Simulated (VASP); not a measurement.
Write the native input for VASP 6.6.1 that does the following.

```yaml
Task: molecular dynamics
Functional: PBE
Potentials_or_basis: VASP PAW PBE potentials, release 64 (Al, P)
Cutoff: 350 eV
k_mesh: 2 × 2 × 2
Occupations: fermi-dirac, width 0.146 eV
Spin: no spin polarisation
Dipole_correction: no
Further_INCAR_settings: PREC = Normal; ALGO = Normal; EDIFF = 1e-05; NBANDS = 46; ISYM = 0; MAXMIX = 40; IBRION = 0; POTIM = 1.5; NSW = 40
```

The structure of AlP lies in POSCAR:

```
AlP
1.0
    0.0000000000      5.4785215892      5.4785215892
    5.4785215892      0.0000000000      5.4785215892
    5.4785215892      5.4785215892      0.0000000000
Al P
8 8
Direct
    0.0000000000      0.0000000000      0.0000000000
    0.0000000000      0.0000000000      0.5000000000
    0.0000000000      0.5000000000      0.0000000000
    0.0000000000      0.5000000000      0.5000000000
    0.5000000000      0.0000000000      0.0000000000
    0.5000000000      0.0000000000      0.5000000000
    0.5000000000      0.5000000000      0.0000000000
    0.5000000000      0.5000000000      0.5000000000
    0.1250000000      0.1250000000      0.1250000000
    0.1250000000      0.1250000000      0.6250000000
    0.1250000000      0.6250000000      0.1250000000
    0.1250000000      0.6250000000      0.6250000000
    0.6250000000      0.1250000000      0.1250000000
    0.6250000000      0.1250000000      0.6250000000
    0.6250000000      0.6250000000      0.1250000000
    0.6250000000      0.6250000000      0.6250000000
```

One way to write it, as run:

INCAR

```
PREC = Normal ; ENCUT = 350
EDIFF = 1E-5 ; ISMEAR = -1
SIGMA = 0.146 ; LREAL = False
LASPH = True ; NELM = 120
ALGO = Normal ; ISIF = 2
LWAVE = False ; LCHARG = False
GGA = PE ; NBANDS = 46
IBRION = 0 ; NSW = 40
POTIM = 1.5 ; TEBEG = 1700.0
TEEND = 1700.0 ; ISYM = 0
NELMIN = 4 ; RANDOM_SEED = 1992 0 0
MDALGO = 1 ; ANDERSEN_PROB = 0.0
GGA_COMPAT = False ; MAXMIX = 40
```

KPOINTS

```
Automatic mesh
0
Gamma
  2 2 2
```

Potentials or basis: VASP PAW PBE potentials, release 64 (Al, P).

Command:

```sh
$ cat potpaw_PBE.64/Al/POTCAR potpaw_PBE.64/P/POTCAR > POTCAR
$ mpirun -np 1 vasp_std > vasp.out
```

Run time: 19 min on 1 thread of Intel Xeon 8259CL, on a shared host, peak memory 0.31 GiB.
